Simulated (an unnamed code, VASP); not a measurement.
# GaP: VASP beside the unnamed code

```
CELL_PARAMETERS angstrom
3.89267 0.00000 0.00000
-1.94634 3.37116 0.00000
0.00000 0.00000 25.32966
ATOMIC_POSITIONS crystal
P 0.00000 0.00000 0.29587
P 0.33333 0.66667 0.42237
P 0.66667 0.33333 0.54863
P 0.00000 0.00000 0.67631
Ga 0.33333 0.66667 0.32351
Ga 0.66667 0.33333 0.45136
Ga 0.00000 0.00000 0.57802
Ga 0.33333 0.66667 0.70394
```

Alike in both runs: functional PBE; k mesh 9 × 9 × 1; occupations gaussian, width 0.05 eV; no spin polarisation.

The unnamed code relaxed the structure, and its values are those at the end. VASP's run is a single point on that final structure, the one shown.

```csv
,VASP,unnamed code
version,VASP 6.6.1,unnamed code
potentials or method,"VASP PAW PBE potentials, release 64 (P, Ga_d)","scalar-relativistic, plane waves, PAW"
plane-wave cutoff (eV),520,420
valence electrons in the cell,72,72
```

|  | VASP | unnamed code | unnamed code less VASP |
| --- | --- | --- | --- |
| gap on the k mesh at the Fermi level (eV) | none | none | - |
| rms of the force components (eV/Å) | 0.003 | 0.004 | +0.0015 |

A gap of «none» marks a metal or a gap that the smearing closes.

Run times:

- unnamed code: 164 s of wall time on 1 thread of an Arm Neoverse V1, started by `dft run input.yaml --threads 1 --pin off --max-ram 2560MiB --backend cpu --events-out ev --progress --plain --runs-dir out`.

Each run was timed once on a host shared with other jobs, which can slow it. The unnamed code's time covers its whole relaxation, of 7 steps. The unnamed code was a development build. These times show the scale of the cost.
